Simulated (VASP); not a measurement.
A run of VASP 6.6.1 is set up as follows.

Contents of POSCAR:

```
P
1.0
    2.4309915426      0.0000000000      0.0000000000
    0.0000000000      2.4309915426      0.0000000000
    0.0000000000      0.0000000000      2.4309915426
P
1
Direct
    0.0000000000      0.0000000000      0.0000000000
```

INCAR.step1

```
SYSTEM = P
PREC = Accurate
ENCUT = 550
ISMEAR = -1
SIGMA = 0.1
LREAL = .FALSE.
LASPH = .TRUE.
NELM = 120
NBANDS = 8
GGA = PE
ALGO = Normal
EDIFF = 1E-5
LWAVE = .TRUE.
LCHARG = .FALSE.
GGA_COMPAT = .FALSE.
```

Contents of INCAR.step2:

```
SYSTEM = P
PREC = Accurate
ENCUT = 550
EDIFF = 1E-6
ISMEAR = -1
SIGMA = 0.1
LREAL = .FALSE.
LASPH = .TRUE.
NELM = 120
ALGO = Normal
ISIF = 2
LWAVE = .FALSE.
LCHARG = .FALSE.
METAGGA = R2SCAN
LMIXTAU = .TRUE.
NBANDS = 8
ISTART = 1
GGA_COMPAT = .FALSE.
```

Contents of KPOINTS:

```
regular mesh
0
G
  14 14 14
  0 0 0
```

Potentials or basis: VASP PAW PBE potentials, release 64 (P).

Launch:

```bash
$ cat potpaw_PBE.64/P/POTCAR > POTCAR
$ cp INCAR.step1 INCAR
$ mpirun -np 1 vasp_std > vasp.out
$ cp INCAR.step2 INCAR
$ mpirun -np 1 vasp_std > vasp.out
```

Estimate the band gap on the k mesh.

zero (an odd number of electrons rules out a gap without spin polarisation).

What does it give for the pressure?

0.7 GPa.

Caveat: the PAW data sets were made with another functional, which shifts forces and pressure a little; an odd number of electrons without spin polarisation forces a metal; a magnetic or distorted state may lie lower.

Run time: the r2SCAN single point behind this took 38 s (wall time) on one MPI rank of Intel Xeon 8481C. The host was shared with other jobs.
